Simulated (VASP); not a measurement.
Wanted: the native input for a VASP 6.6.1 run.

```yaml
Task: single point
Functional: PBE
Potentials_or_basis: VASP PAW PBE potentials, release 64 (Zr_sv, Si)
Cutoff: 500 eV
k_mesh: 3 × 3 × 3
Occupations: gaussian, width 0.2 eV
Spin: no spin polarisation
Dipole_correction: no
Further_INCAR_settings: ALGO = Normal; EDIFF = 1e-06; NBANDS = 30
```

The structure of ZrSi7 lies in POSCAR:

```
ZrSi7
1.0
    5.4732003074     -0.0000000025      0.0000000000
   -2.7366001515      4.7399305074      0.0000000000
    0.0000000000      0.0000000000      4.9067388859
Zr Si
1 7
Direct
    0.0000000000      0.0000000000      0.0000000000
   -0.0343397795      0.4828301102      0.0000000000
    0.5171698898      1.0343397795      0.0000000000
    0.5171698898      0.4828301102      0.0000000000
    0.1691079133      0.8308920867      0.5000000000
    0.1691079133      0.3382158267      0.5000000000
    0.6617841733      0.8308920867      0.5000000000
    0.6666666667      0.3333333333      0.5000000000
```

The cell was generated, and may not be a known phase.

These files were run (other wordings do the same):

INCAR

```
SYSTEM = ZrSi7
PREC = Accurate ; ENCUT = 500
EDIFF = 1E-6 ; ISMEAR = 0
SIGMA = 0.2 ; LREAL = .False.
LASPH = .True. ; NELM = 120
ALGO = Normal ; ISIF = 2
LWAVE = .False. ; LCHARG = .False.
GGA = PE ; NBANDS = 30
GGA_COMPAT = .False.
```

KPOINTS

```
regular mesh
0
Gamma
  3 3 3
  0 0 0
```

Potentials or basis: VASP PAW PBE potentials, release 64 (Zr_sv, Si).

Launch:

```sh
$ cat potpaw_PBE.64/Zr_sv/POTCAR potpaw_PBE.64/Si/POTCAR > POTCAR
$ mpirun -np 1 vasp_std > vasp.out
```

Results of the run:

```
Pressure               : -0.4 GPa
Largest force          : 0.036 eV/Å
Band gap on the k mesh : zero (bands 20 and 21 overlap by 2.17 eV)
```

Caveat: the k points lie up to 0.44 Å⁻¹ apart, too coarse for converged energies and pressures of a metal.

Wall time 22 s on 1 thread of Intel Xeon 8481C, on a shared host, peak memory 0.23 GiB.
